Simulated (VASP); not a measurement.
**MnHg: single point with PBE**

Crystal: MnHg.

```xyz
2
Lattice="3.2880 0.0000 0.0000 0.0000 3.2880 0.0000 0.0000 0.0000 3.3130" Properties=species:S:1:pos:R:3 pbc="T T T"
Hg    0.0000    0.0000    0.0000
Mn    1.6440    1.6440    1.6565
```

```
Program             : VASP 6.6.1
Task                : single point
Functional          : PBE
Potentials or basis : VASP PAW PBE potentials, release 64 (Hg, Mn_pv)
Cutoff              : 520 eV
k mesh              : 9 × 9 × 9
Occupations         : fermi-dirac, width 0.1 eV
Spin                : collinear spin, ferromagnetic start
Starting moments    : [0.0, 3.81] μB
Fixed moment        : 3.81 μB
```

| Quantity | Value |
| --- | --- |
| Pressure | 1.9 GPa |
| Net moment | 3.81 μB per cell |
| Site moments | Hg -0.06; Mn +3.75 μB |
| Valence electrons inside the program's atomic spheres | Hg 10.60; Mn 11.42 |

It took 2.8 min on 1 thread of AMD EPYC 9755 128-Core Processor, on a shared host, peak memory 0.18 GiB.

Caveat: the total moment is fixed, so each spin has its own Fermi level and the state may be an excited one.
